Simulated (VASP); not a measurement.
Ru2Rh, 3 atoms in the cell. Symmetry: P4/mmm, No. 123, tetragonal system. The conventional cell has a = 2.685 Å, b = 2.685 Å, c = 6.157 Å, α = 90.00°, β = 90.00°, γ = 90.00°. Ru (site symmetry 4mm) has 5 Ru at 2.29 to 2.68 Å and 4 Rh at 2.71 Å within 3.0 Å. Rh (site symmetry 4/mmm) has 4 Rh at 2.68 Å and 8 Ru at 2.71 Å within 3.5 Å. The cell was generated, and may not be a known phase.

- Program: VASP 6.6.1
- Task: single point
- Functional: PBE
- Potentials or basis: VASP PAW PBE potentials, release 64 (Ru_sv, Rh_sv_GW)
- Cutoff: 620 eV
- k mesh: 16 × 16 × 8
- Occupations: gaussian, width 0.1 eV
- Spin: no spin polarisation
- Dipole correction: no
- Further INCAR settings: ALGO = Normal; EDIFF = 1e-06; NBANDS = 32

Potentials or basis: VASP PAW PBE potentials, release 64 (Ru_sv, Rh_sv_GW).

The run is started by

```console
$ cat potpaw_PBE.64/Ru_sv/POTCAR potpaw_PBE.64/Rh_sv_GW/POTCAR > POTCAR
$ mpirun -np 1 vasp_std > vasp.out
```

Hardware: 1 thread of AMD EPYC 9R45 96-Core Processor (Zen 5), on a shared host.

Problem. Estimate the wall time of this run.

Solution. Wall time 4.2 min on 1 thread of AMD EPYC 9R45 96-Core Processor (Zen 5), on a shared host, peak memory 0.49 GiB. Counts: scf iterations 21, k points 225.
